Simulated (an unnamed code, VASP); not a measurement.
**C in VASP and in the unnamed code**

```
CELL_PARAMETERS angstrom
1.20454 -2.28557 0.00000
1.20454 2.28557 0.00000
0.00000 0.00000 8.70702
ATOMIC_POSITIONS crystal
C 0.08333 0.91667 0.75030
C 0.58333 0.41667 0.24970
C 0.91667 0.08333 0.24970
C 0.41667 0.58333 0.75030
```

Change from the starting cell: normal strain along x -0.0233, normal strain along y +0.0700.

Alike in both runs: task single point; functional PBE; k mesh 18 × 18 × 6; occupations gaussian, width 0.15 eV; no spin polarisation.

|  | VASP | unnamed code |
| --- | --- | --- |
| version | VASP 6.6.1 | unnamed code |
| potentials or method | VASP PAW PBE potentials, release 64 (C) | scalar-relativistic, plane waves, PAW |
| plane-wave cutoff (eV) | 520 | 520 |
| valence electrons in the cell | 16 | 16 |

```csv
,VASP,unnamed code,unnamed code less VASP
gap on the k mesh at the Fermi level (eV),0.77,0.77,+0.002
least direct gap on the mesh (eV),0.77,0.77,+0.002
pressure (GPa),-11.1,-11.4,-0.30
"traceless stress, the component that is largest in VASP (GPa)",-33.95,-34.03,-0.080
rms of the force components (eV/Å),0.200,0.187,-0.0136
```

Atom by atom the forces differ by 0.014 eV/Å (rms over components). The functional is the same, so the differences come from potentials, cutoffs and numerics.

How long it took:

|  | VASP | unnamed code |
| --- | --- | --- |
| wall time | not given | 15 s |
| run on | 1 core | 2 threads |
| processor | Intel Xeon 6975P-C (Granite Rapids) | Arm Neoverse V1 |
| launch command | `mpirun -np 1 vasp_std > vasp.out` | `dft run input.yaml --threads 2 --pin off --max-ram 4096MiB --backend cpu --events-out ev --progress --plain --runs-dir out` |

Each run was timed once on a shared host, so it is rough. A time includes anything else that the run computed. The unnamed code was a development build.
